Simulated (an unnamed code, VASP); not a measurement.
# Sc in VASP and in the unnamed code

```xyz
3
Lattice="5.3954 0.0000 0.0000 -2.6977 4.6726 0.0000 0.0000 0.0000 3.3704" Properties=species:S:1:pos:R:3 pbc="T T T"
Sc    0.0000    0.0000    0.0000
Sc    0.0000    3.1150    1.6852
Sc    2.6977    1.5575    1.6852
```

Alike in both runs: task single point; functional revPBE; k mesh 8 × 8 × 11; occupations fermi-dirac, width 0.1 eV; no spin polarisation.

|  | VASP | unnamed code |
| --- | --- | --- |
| version | VASP 6.6.1 | unnamed code |
| potentials or method | VASP PAW PBE potentials, release 64 (Sc_sv) | plane waves (420 eV) with PAW, scalar-relativistic |
| plane-wave cutoff (eV) | 520 | 420 |
| valence electrons in the cell | 33 | 33 |

|  | VASP | unnamed code | unnamed code less VASP |
| --- | --- | --- | --- |
| pressure (GPa) | -4.7 | -4.7 | -0.01 |
| traceless stress, the component that is largest in VASP (GPa) | -0.16 | -0.16 | +0.001 |

VASP's potentials were made for PBE, not for revPBE.
